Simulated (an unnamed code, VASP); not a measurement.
One calculation of Na6PS3, two programs

INCAR

```
SYSTEM = Na6PS3
PREC     = Accurate       ! precision mode
ENCUT    = 600            ! plane-wave cutoff, eV
EDIFF    = 1E-6           ! SCF threshold, eV
ISMEAR   = 0              ! smearing method
SIGMA    = 0.1            ! smearing width, eV
LREAL    = .False.        ! projectors in reciprocal space
LASPH    = .True.         ! aspherical terms in the spheres
NELM     = 80             ! most SCF steps
ALGO     = Normal         ! electronic algorithm
ISIF     = 3              ! what is computed and relaxed
LWAVE    = .False.        ! write WAVECAR
LCHARG   = .False.        ! write CHGCAR
GGA      = PE             ! functional
IBRION   = 2              ! ionic algorithm
NSW      = 90             ! ionic steps
EDIFFG   = -0.04          ! ionic threshold
```

File KPOINTS:

```
regular mesh
0
Gamma
  4 4 4
  0 0 0
```

The input POSCAR:

```
Na6PS3
1.0
   -3.7683812000      3.7683812000      3.7683812000
    3.7683812000     -3.7683812000      3.7683812000
    3.7683812000      3.7683812000     -3.7683812000
Na P S
6 1 3
Direct
    0.0000000000      0.2650785100      0.2650785100
    0.0000000000      0.7349214900      0.7349214900
    0.2650785100      0.0000000000      0.2650785100
    0.7349214900      0.0000000000      0.7349214900
    0.2650785100      0.2650785100      0.0000000000
    0.7349214900      0.7349214900      0.0000000000
    0.0000000000      0.0000000000      0.0000000000
    0.0000000000      0.5000000000      0.5000000000
    0.5000000000      0.0000000000      0.5000000000
    0.5000000000      0.5000000000      0.0000000000
```

Input for the unnamed code:

```yaml
crystal:
  lattice:
    - [-3.7683812, 3.7683812, 3.7683812]
    - [3.7683812, -3.7683812, 3.7683812]
    - [3.7683812, 3.7683812, -3.7683812]
  atoms:
    - { symbol: Na, position: [0.0, 0.26507851, 0.26507851] }
    - { symbol: Na, position: [0.0, 0.73492149, 0.73492149] }
    - { symbol: Na, position: [0.26507851, 0.0, 0.26507851] }
    - { symbol: Na, position: [0.73492149, 0.0, 0.73492149] }
    - { symbol: Na, position: [0.26507851, 0.26507851, 0.0] }
    - { symbol: Na, position: [0.73492149, 0.73492149, 0.0] }
    - { symbol: P, position: [0.0, 0.0, 0.0] }
    - { symbol: S, position: [0.0, 0.5, 0.5] }
    - { symbol: S, position: [0.5, 0.0, 0.5] }
    - { symbol: S, position: [0.5, 0.5, 0.0] }
basis:
  ecutwfc: 420
kpoints:
  mp_grid: { grid: [4, 4, 4] }
hamiltonian:
  xc: pbe
scf:
  occupations: { method: gaussian, width: 0.1 }
  lower_state_search: "off"
output:
  forces: true
  stress: true
  eigenvalues: true
relax:
  adjacent_minimum: "off"
  f_tol: 0.04
  max_steps: 70
  cell: { stress_tol: 0.4 }
```

Alike in both runs: task relaxation of cell and atoms; functional PBE; k mesh 4 × 4 × 4; occupations gaussian, width 0.1 eV; no spin polarisation.

```csv
,VASP,unnamed code
version,VASP 6.6.1,unnamed code
potentials or method,"VASP PAW PBE potentials, release 64 (Na_pv, P, S), cutoff 600 eV","scalar-relativistic, plane waves, PAW"
valence electrons in the cell,65,77
```

VASP gave:

* gap on the k mesh at the Fermi level, each at its own relaxed structure (eV): none
* relaxed volume (Å³/atom): 60.58
* relaxed cell length with the largest relative difference (Å): 9.232

Q: What did the unnamed code give for the same quantities?

A: gap on the k mesh at the Fermi level, each at its own relaxed structure (eV): none; relaxed volume (Å³/atom): 58.67; relaxed cell length with the largest relative difference (Å): 9.134.

A gap of «none» marks a metal or a gap that the smearing closes. VASP's potentials hold 65 valence electrons a cell and the unnamed code's 77, so a difference there can come from the potentials and not from the codes.

Noted on VASP's run: the volume moved by over 15 %.

Run times:

|  | unnamed code | VASP |
| --- | --- | --- |
| wall time | 40 s | not given |
| run on | 1 thread | 1 core |
| processor | AMD EPYC 9R45 (Zen 5) | AMD EPYC 9R45 (Zen 5) |
| launch command | `dft run input.yaml --threads 1 --pin off --max-ram 2560MiB --backend cpu --events-out ev --progress --plain --runs-dir out` | `mpirun -np 1 vasp_std > vasp.out` |

Each time is that of a single run on a shared host, so it is rough. The unnamed code's time covers its whole relaxation, of 13 steps. The unnamed code was a development build. These times show the scale of the cost.
